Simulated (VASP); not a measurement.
# ZrB4C2 (F-43m) in VASP: single point with PBE

Aim: the single point of ZrB4C2 with PBE.

Program: VASP 6.6.1. These are calculated values, not measurements. Logs are shortened: lines on timing, memory, paths and dates and some standing lists are left out, and cuts for length are marked.

### Step 1. The cell of the first run

Symmetry: F-43m, No. 216, cubic system. The conventional cell has a = 6.988 Å, b = 6.988 Å, c = 6.988 Å, α = 90.00°, β = 90.00°, γ = 90.00°. Zr (site symmetry -43m) has 12 B at 2.90 Å and 10 C at 3.03 to 3.49 Å within 3.8 Å. B (site symmetry 3m) has 2 C at 1.50 to 1.53 Å within 2.0 Å. C (site symmetry -43m) has 4 B at 1.50 Å within 2.0 Å. Within 2.0 Å of C (site symmetry -43m) lie 4 B at 1.53 Å.

### Step 2. Single point, PBE

The input, INCAR:

```
SYSTEM = ZrB4C2
ALGO = Normal
EDIFF = 1E-6
ENCUT = 600
GGA = PE
GGA_COMPAT = .False.
ISIF = 2
ISMEAR = 0
LASPH = .True.
LCHARG = .False.
LREAL = .False.
LWAVE = .False.
NBANDS = 25
NELM = 120
PREC = Accurate
SIGMA = 0.1
```

The input, KPOINTS:

```
k-points
0
Gamma
  10 10 10
  0 0 0
```

The input, POSCAR:

```
ZrB4C2
1.0
    0.0000000000      3.4941799192      3.4941799192
    3.4941799192      0.0000000000      3.4941799192
    3.4941799192      3.4941799192      0.0000000000
Zr B C
1 4 2
Direct
    0.0000000000      0.0000000000      0.0000000000
    0.6237895617      0.1286313149      0.6237895617
    0.6237895617      0.6237895617      0.6237895617
    0.1286313149      0.6237895617      0.6237895617
    0.6237895617      0.6237895617      0.1286313149
    0.5000000000      0.5000000000      0.5000000000
    0.7500000000      0.7500000000      0.7500000000
```

Potentials or basis: VASP PAW PBE potentials, release 64 (Zr_sv, B, C).

Started as:

```sh
cat potpaw_PBE.64/Zr_sv/POTCAR potpaw_PBE.64/B/POTCAR potpaw_PBE.64/C/POTCAR > POTCAR
mpirun -np 1 vasp_std > vasp.out
```

OUTCAR:

```text
SYSTEM = ZrB4C2
   EDIFF = 1E-6
   ENCUT = 600
   GGA = PE
   ISIF = 2
   ISMEAR = 0
   LASPH = .True.
   LREAL = .False.
   NELM = 120
   PREC = Accurate

 ion  position               nearest neighbor table
   1  0.000  0.000  0.000-   2 2.90   3 2.90   5 2.90   3 2.90   4 2.90   5 2.90   2 2.90   3 2.90
                             4 2.90   2 2.90   4 2.90   5 2.90
   2  0.624  0.129  0.624-   6 1.50   7 1.53   1 2.90   1 2.90   1 2.90
   3  0.624  0.624  0.624-   6 1.50   7 1.53   1 2.90   1 2.90   1 2.90
   4  0.129  0.624  0.624-   6 1.50   7 1.53   1 2.90   1 2.90   1 2.90
   5  0.624  0.624  0.129-   6 1.50   7 1.53   1 2.90   1 2.90   1 2.90
   6  0.500  0.500  0.500-   2 1.50   3 1.50   4 1.50   5 1.50
   7  0.750  0.750  0.750-   5 1.53   3 1.53   4 1.53   2 1.53

  LATTYP: Found a face centered cubic cell.
 ALAT       =     6.9883598384

  Lattice vectors:

 A1 = (   0.0000000000,   3.4941799192,   3.4941799192)
 A2 = (   3.4941799192,   0.0000000000,   3.4941799192)
 A3 = (   3.4941799192,   3.4941799192,   0.0000000000)

Analysis of symmetry for initial positions (statically):
=====================================================================
 Subroutine PRICEL returns:
 Original cell was already a primitive cell.

 Routine SETGRP: Setting up the symmetry group for a
 face centered cubic supercell.

 Subroutine GETGRP returns: Found 24 space group operations
 (whereof 24 operations were pure point group operations)
 out of a pool of 48 trial point group operations.

The static configuration has the point symmetry T_d .

Analysis of symmetry for dynamics (positions and initial velocities):
=====================================================================
 Subroutine PRICEL returns:
 Original cell was already a primitive cell.

 Routine SETGRP: Setting up the symmetry group for a
 face centered cubic supercell.

 Subroutine GETGRP returns: Found 24 space group operations
 (whereof 24 operations were pure point group operations)
 out of a pool of 48 trial point group operations.

The dynamic configuration has the point symmetry T_d .

 Subroutine INISYM returns: Found 24 space group operations
 (whereof 24 operations are pure point group operations),
 and found     1 'primitive' translations

----------------------------------------------------------------------------------------

[... 104 lines left out ...]
   EDIFFG = 0.1E-04   stopping-criterion for IOM
   NSW    =      0    number of steps for IOM
   IBRION =     -1    ionic relax: 0-MD 1-quasi-New 2-CG
   NFREE  =      0    steps in history (QN), initial steepest desc. (CG)
   ISIF   =      2    stress and relaxation
   ISYM   =      2    0-nonsym 1-usesym 2-fastsym
   POTIM  = 0.5000    time-step for ionic-motion
   TEBEG  =    0.0;   TEEND  =   0.0 temperature during run
   PSTRESS=    0.0 pullay stress
   NELECT =      32.0000    total number of electrons
   NUPDOWN=      -1.0000    fix difference up-down
   EMIN   =  10.00;   EMAX   =-10.00  energy-range for DOS
   EFERMI =   0.00;   METHOD = LEGACY
   ISMEAR =     0;   SIGMA  =   0.10  broadening in eV -4-tet -1-fermi 0-gaus
   EFERMI_NEDOS =   21; number of points for ismear=-14 and -15
   IALGO  =     38    algorithm
   IMIX   =      4    mixing-type and parameters
     AMIX     =   0.40;   BMIX     =  1.00
     AMIX_MAG =   1.60;   BMIX_MAG =  1.00
  volume/ion in A,a.u.               =      12.19        82.26
  Fermi-wavevector in a.u.,A,eV,Ry     =   1.180600  2.231011 18.964033  1.393817
  Thomas-Fermi vector in A             =   2.316890
   LORBIT       =      0    0 simple, 1 ext, 2 COOP (PROOUT), +10 PAW based schemes
   GGA     = PE    functional components
   LHFCALC =     F    Hartree Fock is set to
   AEXX    =    0.0000 exact exchange contribution
   IVDW    =     0    specifies the selected vdW correction
   LEPSILON=     F    determine dielectric tensor
   LRPA    =     F    only Hartree local field effects (RPA)
 non-spin polarized calculation
 Gauss-broadening in eV      SIGMA  =   0.10
  energy-cutoff  :      600.00
  volume of cell :       85.32
 maximum number of plane-waves:      2884
   NGX = 19   NGY = 19   NGZ = 19

 number of electron      31.9999999 magnetization

 Free energy of the ion-electron system (eV)
  ---------------------------------------------------
  ext. energy  EPLUGINS =         0.00000000
  ---------------------------------------------------
  free energy    TOTEN  =       -45.69405636 eV

  energy without entropy =      -45.66506644  energy(sigma->0) =      -45.67956140

 E-fermi :   5.8689     XC(G=0): -10.2231

 val. band max:        5.8483143519   @ k =   0.5000   0.3000   0.0000
 cond. band min:       5.8701343023   @ k =  -0.1000   0.1000   0.0000
 fundamental gap:      0.0218199504
 Fermi energy:         5.8688548531

 k-point     1 :       0.0000    0.0000    0.0000
  band No.  band energies     occupation
      1     -44.0360      2.00000
      2     -22.0403      2.00000
      3     -22.0403      2.00000
      4     -22.0403      2.00000
      5     -10.7645      2.00000
      6      -8.9527      2.00000
[... 661 lines left out ...]
     24      10.1702      0.00000
     25      10.1962      0.00000

 [... further k-points ...]

------------------------ aborting loop because EDIFF is reached ----------------------------------------

  FORCE on cell =-STRESS in cart. coord.  units (eV):
  Direction    XX          YY          ZZ          XY          YZ          ZX
  --------------------------------------------------------------------------------------
  -------------------------------------------------------------------------------------
  Total       -0.0371240     -0.0371240     -0.0371240      0.0000000     -0.0000000      0.0000000
  in kB       -0.6971074     -0.6971074     -0.6971074      0.0000000     -0.0000000      0.0000000
  external PRESSURE =      -0.6971074 kB  Pullay stress =       0.0000000 kB

 VOLUME and BASIS-vectors are now :
 -----------------------------------------------------------------------------
  energy-cutoff  :      600.00
  volume of cell :       85.32
      direct lattice vectors                 reciprocal lattice vectors
     0.000000000  3.494179919  3.494179919    -0.143095093  0.143095093  0.143095093
     3.494179919  0.000000000  3.494179919     0.143095093 -0.143095093  0.143095093
     3.494179919  3.494179919  0.000000000     0.143095093  0.143095093 -0.143095093

 POSITION                                       TOTAL-FORCE (eV/Angst)
 -----------------------------------------------------------------------------------
      0.00000      0.00000      0.00000         0.000000      0.000000      0.000000
      2.62909      4.35927      2.62909        -0.000177      0.000177     -0.000177
      4.35927      4.35927      4.35927         0.000177      0.000177      0.000177
      4.35927      2.62909      2.62909         0.000177     -0.000177     -0.000177
      2.62909      2.62909      4.35927        -0.000177     -0.000177      0.000177
      3.49418      3.49418      3.49418         0.000000      0.000000      0.000000
      5.24127      5.24127      5.24127        -0.000000     -0.000000     -0.000000
 -----------------------------------------------------------------------------------
    total drift:                               -0.000000     -0.000000     -0.000000

  FREE ENERGIE OF THE ION-ELECTRON SYSTEM (eV)
  ---------------------------------------------------
  free  energy   TOTEN  =       -45.6940563602 eV

  energy  without entropy=      -45.6650664419  energy(sigma->0) =      -45.67956140
```

OSZICAR:

```text
N       E                     dE             d eps       ncg     rms          rms(c)
DAV:   1     0.185852573936E+03    0.18585E+03   -0.16905E+04  2350   0.133E+03
DAV:   2    -0.401804695321E+02   -0.22603E+03   -0.21487E+03  3023   0.294E+02
DAV:   3    -0.535814472178E+02   -0.13401E+02   -0.12939E+02  3714   0.621E+01
DAV:   4    -0.542237656238E+02   -0.64232E+00   -0.63983E+00  3476   0.109E+01
DAV:   5    -0.542322882507E+02   -0.85226E-02   -0.85189E-02  3416   0.123E+00    0.134E+01
DAV:   6    -0.456454663809E+02    0.85868E+01   -0.26569E+01  3237   0.217E+01    0.541E+00
DAV:   7    -0.457503077770E+02   -0.10484E+00   -0.56658E+00  3120   0.102E+01    0.392E+00
DAV:   8    -0.456945090027E+02    0.55799E-01   -0.24330E-01  3337   0.229E+00    0.218E+00
DAV:   9    -0.456977131141E+02   -0.32041E-02   -0.86703E-02  3312   0.159E+00    0.396E-01
DAV:  10    -0.456942637439E+02    0.34494E-02   -0.13252E-02  3243   0.591E-01    0.175E-01
DAV:  11    -0.456940947469E+02    0.16900E-03   -0.28486E-03  3201   0.260E-01    0.483E-02
DAV:  12    -0.456940513960E+02    0.43351E-04   -0.22093E-04  3222   0.775E-02    0.236E-02
DAV:  13    -0.456940581762E+02   -0.67801E-05   -0.22922E-05  3554   0.265E-02    0.110E-02
DAV:  14    -0.456940564068E+02    0.17694E-05   -0.87734E-06  2898   0.141E-02    0.174E-03
DAV:  15    -0.456940563602E+02    0.46557E-07   -0.93843E-07  1746   0.584E-03
   1 F= -.45694056E+02 E0= -.45679561E+02  d E =-.289899E-01
```

stdout:

```text
POSCAR found type information on POSCAR ZrB C
 POSCAR found :  3 types and       7 ions
 scaLAPACK will be used
 LDA part: xc-table for (Slater+PW92), standard interpolation
 POSCAR, INCAR and KPOINTS ok, starting setup
 FFT: planning ... GRIDC
 FFT: planning ... GRID_SOFT
 FFT: planning ... GRID
 WAVECAR not read
 entering main loop
```

It took 2.7 min on 1 thread of Intel Xeon (Emerald Rapids), shared host; peak memory 0.31 GiB.

Results:

* Free energy: -45.6941 eV
* Pressure: -0.1 GPa
* Band gap on the k mesh: zero (bands 16 and 17 overlap by 0.55 eV)

The gap in the log of VASP goes by the Fermi energy; the results here count the filled bands.